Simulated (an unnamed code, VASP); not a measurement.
## One calculation of MoS2, two programs

```xyz
3
Lattice="3.1841 0.0000 0.0000 -1.5921 2.7575 0.0000 0.0000 0.0000 17.3346" Properties=species:S:1:pos:R:3 pbc="T T T"
Mo    0.0000    0.0000    0.0000
S     0.0000    1.8384    1.5513
S     0.0000    1.8384   15.7833
```

Alike in both runs: task single point; functional LDA; k mesh 8 × 8 × 2; no spin polarisation.

|  | VASP | unnamed code |
| --- | --- | --- |
| version | VASP 6.6.1 | unnamed code |
| potentials or method | VASP PAW LDA potentials, release 64 (Mo_sv, S), cutoff 500 eV | plane waves, PAW |
| occupations | gaussian, width 0.1 eV | gaussian |
| valence electrons in the cell | 26 | 26 |

|  | VASP | unnamed code | unnamed code less VASP |
| --- | --- | --- | --- |
| gap on the k mesh at the Fermi level (eV) | 1.78 | 1.77 | -0.012 |

LDA's correlation is that of Perdew and Zunger in VASP and of Perdew and Wang (1992) in the unnamed code.
